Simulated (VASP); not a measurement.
# Cr (I4/mmm) in VASP: notebook, part 2 of 3

VASP 6.6.1.

## (3) Single point, PBE (strain +0.000 along x and y, -0.080 along z)

INCAR reads:

```
  PREC = Accurate
  ENCUT = 520
  EDIFF = 1E-6
  ISMEAR = 0
  SIGMA = 0.15
  LREAL = False
  LASPH = True
  NELM = 60
  ALGO = Fast
  ISIF = 2
  LWAVE = False
  LCHARG = False
  GGA = PE
  NBANDS = 12
```

KPOINTS reads:

```
regular mesh
0
Gamma
  24 24 24
```

POSCAR reads:

```
Cr
1.0
   -1.4419500000      1.4419500000      1.3265940000
    1.4419500000     -1.4419500000      1.3265940000
    1.4419500000      1.4419500000     -1.3265940000
Cr
1
Direct
    0.0000000000      0.0000000000      0.0000000000
```

Potentials or basis: VASP PAW PBE potentials, release 64 (Cr_pv).

Started as:

```bash
$ cat potpaw_PBE.64/Cr_pv/POTCAR > POTCAR
$ mpirun -np 1 vasp_std > vasp.out
```

OUTCAR:

```text
PREC = Accurate
   ENCUT = 520
   EDIFF = 1E-6
   ISMEAR = 0
   LREAL = False
   LASPH = True
   NELM = 60
   ISIF = 2
   GGA = PE

 ion  position               nearest neighbor table
   1  0.000  0.000  0.000-

  LATTYP: Found a body centered tetragonal cell.
 ALAT       =     2.8839000000
 C/A-ratio  =     0.9200000000

  Lattice vectors:

 A1 = (  -1.4419500000,   1.4419500000,   1.3265940000)
 A2 = (   1.4419500000,  -1.4419500000,   1.3265940000)
 A3 = (   1.4419500000,   1.4419500000,  -1.3265940000)

Analysis of symmetry for initial positions (statically):
=====================================================================
 Subroutine PRICEL returns:
 Original cell was already a primitive cell.

 Routine SETGRP: Setting up the symmetry group for a
 body centered tetragonal supercell.

 Subroutine GETGRP returns: Found 16 space group operations
 (whereof 16 operations were pure point group operations)
 out of a pool of 16 trial point group operations.

The static configuration has the point symmetry D_4h.

Analysis of symmetry for dynamics (positions and initial velocities):
=====================================================================
 Subroutine PRICEL returns:
 Original cell was already a primitive cell.

 Routine SETGRP: Setting up the symmetry group for a
 body centered tetragonal supercell.

 Subroutine GETGRP returns: Found 16 space group operations
 (whereof 16 operations were pure point group operations)
 out of a pool of 16 trial point group operations.

The dynamic configuration has the point symmetry D_4h.

 Subroutine INISYM returns: Found 16 space group operations
 (whereof 16 operations are pure point group operations),
 and found     1 'primitive' translations

----------------------------------------------------------------------------------------

                                     Primitive cell

  volume of cell :      11.0331

[... 112 lines left out ...]
   LHFCALC =     F    Hartree Fock is set to
   AEXX    =    0.0000 exact exchange contribution
   IVDW    =     0    specifies the selected vdW correction
   LEPSILON=     F    determine dielectric tensor
   LRPA    =     F    only Hartree local field effects (RPA)
 non-spin polarized calculation
 RMM-DIIS sequential band-by-band and
 Gauss-broadening in eV      SIGMA  =   0.15
  energy-cutoff  :      520.00
  volume of cell :       11.03
 maximum number of plane-waves:       311
   NGX =  9   NGY =  9   NGZ =  9

 number of electron      11.9999997 magnetization

 Free energy of the ion-electron system (eV)
  ---------------------------------------------------
  ext. energy  EPLUGINS =         0.00000000
  ---------------------------------------------------
  free energy    TOTEN  =        -9.43820477 eV

  energy without entropy =       -9.42963721  energy(sigma->0) =       -9.43392099

 E-fermi :  11.6559     XC(G=0): -13.9395

 val. band max:       11.6541393974   @ k =  -0.2917   0.4583   0.2917
 cond. band min:      11.6588963698   @ k =  -0.2083  -0.2083   0.2083
 fundamental gap:      0.0047569723
 Fermi energy:        11.6558535699

 k-point     1 :       0.0000    0.0000    0.0000
  band No.  band energies     occupation
      1     -31.0208      2.00000
      2     -31.0208      2.00000
      3     -30.9641      2.00000
      4       3.6264      2.00000
      5      10.2044      2.00000
      6      10.9869      2.00000
      7      10.9869      2.00000
      8      12.3866      0.00000
      9      13.2099      0.00000
     10      18.8004      0.00000
     11      33.6725      0.00000
     12      33.6725      0.00000
[... 331 lines left out ...]
 k-point    24 :       0.4583    0.0417    0.0000
  band No.  band energies     occupation
      1     -32.0410      2.00000
      2     -31.3667      2.00000
      3     -31.0502      2.00000
      4       7.0033      2.00000
      5       8.7850      2.00000
      6      12.5662      0.00000
      7      13.0635      0.00000
      8      13.7928      0.00000
      9      14.8716      0.00000
     10      18.7950      0.00000
     11      22.5189      0.00000
     12      28.7060      0.00000

 [... further k-points ...]

------------------------ aborting loop because EDIFF is reached ----------------------------------------

  FORCE on cell =-STRESS in cart. coord.  units (eV):
  Direction    XX          YY          ZZ          XY          YZ          ZX
  --------------------------------------------------------------------------------------
  -------------------------------------------------------------------------------------
  Total        0.2113327      0.2113327      2.4398106      0.0000000      0.0000000      0.0000000
  in kB       30.6887256     30.6887256    354.2976550      0.0000000      0.0000000      0.0000000
  external PRESSURE =     138.5583687 kB  Pullay stress =       0.0000000 kB

 VOLUME and BASIS-vectors are now :
 -----------------------------------------------------------------------------
  energy-cutoff  :      520.00
  volume of cell :       11.03
      direct lattice vectors                 reciprocal lattice vectors
    -1.441950000  1.441950000  1.326594000     0.000000000  0.346752661  0.376905067
     1.441950000 -1.441950000  1.326594000     0.346752661  0.000000000  0.376905067
     1.441950000  1.441950000 -1.326594000     0.346752661  0.346752661  0.000000000

 POSITION                                       TOTAL-FORCE (eV/Angst)
 -----------------------------------------------------------------------------------
      0.00000      0.00000      0.00000         0.000000     -0.000000      0.000000
 -----------------------------------------------------------------------------------
    total drift:                                0.000000      0.000000     -0.000000

  FREE ENERGIE OF THE ION-ELECTRON SYSTEM (eV)
  ---------------------------------------------------
  free  energy   TOTEN  =        -9.4382047721 eV

  energy  without entropy=       -9.4296372103  energy(sigma->0) =       -9.43392099
```

OSZICAR:

```text
N       E                     dE             d eps       ncg     rms          rms(c)
DAV:   1     0.796288824450E+02    0.79629E+02   -0.70851E+03 25736   0.121E+03
DAV:   2    -0.982884170325E+01   -0.89458E+02   -0.86150E+02 26020   0.298E+02
DAV:   3    -0.110108988253E+02   -0.11821E+01   -0.11756E+01 28180   0.410E+01
DAV:   4    -0.110168676580E+02   -0.59688E-02   -0.59687E-02 27192   0.291E+00
DAV:   5    -0.110169365848E+02   -0.68927E-04   -0.68927E-04 27752   0.287E-01    0.136E+01
RMM:   6    -0.946386993329E+01    0.15531E+01   -0.36391E+00 27347   0.229E+01    0.174E+00
RMM:   7    -0.944822139955E+01    0.15649E-01   -0.59336E-02 28515   0.297E+00    0.988E-01
RMM:   8    -0.943855856763E+01    0.96628E-02   -0.71760E-03 29456   0.101E+00    0.222E-01
RMM:   9    -0.943822115999E+01    0.33741E-03   -0.20324E-03 29362   0.600E-01    0.595E-02
RMM:  10    -0.943820963700E+01    0.11523E-04   -0.19101E-04 31139   0.211E-01    0.147E-02
RMM:  11    -0.943820641876E+01    0.32182E-05   -0.41520E-05 30320   0.896E-02    0.385E-03
RMM:  12    -0.943820431140E+01    0.21074E-05   -0.40953E-06 22579   0.295E-02    0.288E-03
RMM:  13    -0.943820477206E+01   -0.46067E-06   -0.15196E-06 19123   0.170E-02
   1 F= -.94382048E+01 E0= -.94339210E+01  d E =-.856756E-02
```

stdout:

```text
POSCAR found type information on POSCAR Cr
 POSCAR found :  1 types and       1 ions
 scaLAPACK will be used
 LDA part: xc-table for (Slater+PW92), standard interpolation
 POSCAR, INCAR and KPOINTS ok, starting setup
 FFT: planning ... GRIDC
 FFT: planning ... GRID_SOFT
 FFT: planning ... GRID
 WAVECAR not read
 entering main loop
WARNING in EDDRMM: call to ZHEGV failed, returncode =   6  3     10
WARNING in EDDRMM: call to ZHEGV failed, returncode =   6  3     12
WARNING in EDDRMM: call to ZHEGV failed, returncode =   6  3     10
```

Run time: 48 s. Hardware: 1 thread of Intel Xeon 6975P-C (Granite Rapids), shared host; peak memory 0.23 GiB.

What came out:

```
Free energy            : -9.4382 eV
Pressure               : 13.9 GPa
Band gap on the k mesh : zero (band 6 reaches 14.22 eV, above the bottom of band 7 at 10.72 eV)
```

Stress tensor (GPa, compression positive):
```
 3.07  0.00  0.00
 0.00  3.07  0.00
 0.00  0.00 35.43
```

Caveat: the cell differs from its parent crystal (strain +0.000 along x and y, -0.080 along z); the run has no spin polarisation. Spin polarisation is off, so any magnetic state and its effect on volume and gap are missing.

## (4) Single point, PBE (strain -0.040 along x and y, +0.040 along z)

INCAR reads:

```
ALGO = Fast
EDIFF = 1E-6
ENCUT = 520
GGA = PE
ISIF = 2
ISMEAR = 0
LASPH = T
LCHARG = T
LELF = T
LREAL = F
LVHAR = T
LWAVE = F
NBANDS = 12
NELM = 100
PREC = Accurate
SIGMA = 0.15
```

KPOINTS reads:

```
k-points
0
Gamma
  24 24 24
```

POSCAR reads:

```
Cr
1.0
   -1.3842720000      1.3842720000      1.4996280000
    1.3842720000     -1.3842720000      1.4996280000
    1.3842720000      1.3842720000     -1.4996280000
Cr
1
Direct
    0.0000000000      0.0000000000      0.0000000000
```

Started as:

```bash
$ cat potpaw_PBE.64/Cr_pv/POTCAR > POTCAR
$ mpirun -np 1 vasp_std > vasp.out
```

It took 46 s on 1 thread of Intel Xeon 6975P-C (Granite Rapids), shared host; peak memory 0.24 GiB.

The run converged. Its results:

* Free energy: -9.4690 eV
* Pressure: 2.0 GPa
* Band gap on the k mesh: zero (band 6 reaches 13.42 eV, above the bottom of band 7 at 10.37 eV)

Stress tensor (GPa, compression positive):
```
 10.55   0.00   0.00
  0.00  10.55   0.00
  0.00   0.00 -14.97
```

Levels at points of the mesh, in eV from the Fermi level:
| k point | band 2 | band 3 | band 4 | band 5 | band 6 | band 7 | band 8 | band 9 | band 10 | band 11 |
| --- | --- | --- | --- | --- | --- | --- | --- | --- | --- | --- |
| (0.00, 0.00, 0.00) | -42.71 | -42.71 | -7.89 | -1.09 | -1.09 | -0.47 | 0.76 | 1.42 | 7.11 | 21.25 |
| (0.50, 0.00, 0.00) | -42.98 | -42.72 | -4.43 | -2.19 | 0.69 | 0.90 | 1.59 | 2.78 | 7.10 | 9.74 |
| (0.50, 0.50, 0.00) | -43.06 | -42.76 | -4.52 | -2.96 | 1.58 | 1.63 | 1.73 | 2.90 | 7.11 | 10.52 |
| (0.50, 0.50, 0.50) | -43.29 | -43.29 | -4.47 | -4.21 | 2.36 | 2.51 | 2.51 | 7.11 | 8.75 | 11.65 |

Caveat: the cell differs from its parent crystal (strain -0.040 along x and y, +0.040 along z); the run has no spin polarisation.

[end of part 2 of 3]
